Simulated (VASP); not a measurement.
Wanted: the native input for a VASP 6.6.1 run.

* Task: single point
* Functional: PBE
* Potentials or basis: VASP PAW PBE potentials, release 64 (Mn_pv, Hg)
* Cutoff: 520 eV
* k mesh: 9 × 9 × 9
* Occupations: fermi-dirac, width 0.1 eV
* Spin: collinear spin, antiferromagnetic start
* Starting moments: [4.0, -4.0, 0.0, 0.0] μB
* Dipole correction: no
* Further INCAR settings: ALGO = Normal; EDIFF = 1e-07; NBANDS = 37

The structure of MnHg lies in POSCAR:

```
MnHg
1.0
    3.3150000000      3.3150000000      0.0000000000
    3.3150000000      0.0000000000      3.3150000000
    3.3150000000      0.0000000000     -3.3150000000
Mn Hg
2 2
Direct
    0.5000000000      0.2500000000      0.7500000000
    0.5000000000      0.7500000000      0.2500000000
    0.0000000000      0.0000000000      0.0000000000
    0.0000000000      0.5000000000      0.5000000000
```

The input as run:

INCAR

```
PREC = Accurate ; ENCUT = 520
EDIFF = 1E-7 ; ISMEAR = -1
SIGMA = 0.1 ; LREAL = False
LASPH = True ; NELM = 150
ALGO = Normal ; ISIF = 2
LWAVE = False ; LCHARG = False
ISPIN = 2 ; MAGMOM = 4 -4 0 0
LORBIT = 11 ; LMAXMIX = 4
GGA = PE ; NBANDS = 37
```

KPOINTS

```
Automatic mesh
0
Gamma
  9 9 9
```

Potentials or basis: VASP PAW PBE potentials, release 64 (Mn_pv, Hg).

Command:

```bash
$ cat potpaw_PBE.64/Mn_pv/POTCAR potpaw_PBE.64/Hg/POTCAR > POTCAR
$ mpirun -np 1 vasp_std > vasp.out
```

Results of the run:

```yaml
Pressure: -0.3 GPa
Band_gap_on_the_k_mesh: zero (filled and empty bands overlap)
Net_moment: 0.00 μB per cell
Site_moments: Mn +3.82, -3.82; Hg +0.00 μB
Valence_electrons_inside_the_program's_atomic_spheres: Mn 11.40; Hg 10.59
```

Caveat: the antiferromagnetic order is the one typed at the start, and another may lie lower; spin-orbit coupling is left out, which moves the levels of the heavy elements.

Run time: 72 s on 1 thread of Intel(R) Xeon(R) 6975P-C (Granite Rapids) (shared host), peak memory 0.33 GiB.
